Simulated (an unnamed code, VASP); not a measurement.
# One calculation of ZnS3, two programs

INCAR

```
ALGO     = Normal         # electronic algorithm
EDIFF    = 1E-7           # SCF threshold, eV
ENCUT    = 520            # plane-wave cutoff, eV
GGA      = PE             # functional
ISIF     = 2              # what is computed and relaxed
ISMEAR   = 0              # smearing method
LASPH    = T              # aspherical terms in the spheres
LCHARG   = F              # write CHGCAR
LREAL    = F              # projectors in reciprocal space
LWAVE    = F              # write WAVECAR
NBANDS   = 23             # bands
NELM     = 60             # most SCF steps
PREC     = Accurate       # precision mode
SIGMA    = 0.1            # smearing width, eV
```

KPOINTS

```
k-points
0
Gamma
  4 4 4
```

POSCAR

```
ZnS3
1.0
    4.8541546900      0.0000000000      0.0000000000
    0.0000000000      4.8541546900      0.0000000000
    0.0000000000      0.0000000000      4.2375516800
Zn S
1 3
Direct
    0.0000000000      0.0000000000      0.0000000000
    0.5000000000      0.5000000000      0.0000000000
    0.0000000000      0.5000000000      0.5000000000
    0.5000000000      0.0000000000      0.5000000000
```

Input for the unnamed code:

```yaml
crystal:
  lattice:
    - [4.85415469, 0.0, 0.0]
    - [0.0, 4.85415469, 0.0]
    - [0.0, 0.0, 4.23755168]
  atoms:
    - { symbol: Zn, position: [0.0, 0.0, 0.0] }
    - { symbol: S, position: [0.5, 0.5, 0.0] }
    - { symbol: S, position: [0.0, 0.5, 0.5] }
    - { symbol: S, position: [0.5, 0.0, 0.5] }
basis:
  ecutwfc: 420
kpoints:
  mp_grid: { grid: [4, 4, 4] }
hamiltonian:
  xc: pbe
scf:
  occupations: { method: gaussian, width: 0.1 }
  lower_state_search: "off"
output:
  forces: true
  stress: true
  eigenvalues: true
```

Change from the starting cell: species swapped into the Zr3Ag type (P4/mmm, No. 123).

Alike in both runs: task single point; functional PBE; k mesh 4 × 4 × 4; occupations gaussian, width 0.1 eV; no spin polarisation.

```csv
,VASP,unnamed code
version,VASP 6.6.1,unnamed code
potentials or method,"VASP PAW PBE potentials, release 64 (Zn, S)","scalar-relativistic, plane waves, PAW"
plane-wave cutoff (eV),520,420
valence electrons in the cell,30,30
```

|  | VASP | unnamed code | unnamed code less VASP |
| --- | --- | --- | --- |
| gap on the k mesh at the Fermi level (eV) | none | none | - |
| pressure (GPa) | -11.7 | -11.7 | +0.02 |
| traceless stress, the component that is largest in VASP (GPa) | -2.57 | -2.58 | -0.003 |

A gap of «none» marks a metal or a gap that the smearing closes. The functional is the same, so the differences come from potentials, cutoffs and numerics.

The k mesh is coarse, so the values compare programs but aren't converged.

How long it took:

- unnamed code: 3.2 s of wall time on 1 thread of an Intel Xeon at 2.7 GHz, started by `dft run input.yaml --threads 1 --pin off --max-ram 2560MiB --backend cpu --events-out ev --progress --plain --runs-dir out`.

Each time is that of a single run on a shared host, so it is rough. A time includes anything else that the run computed. The unnamed code was a development build. These times show the scale of the cost.
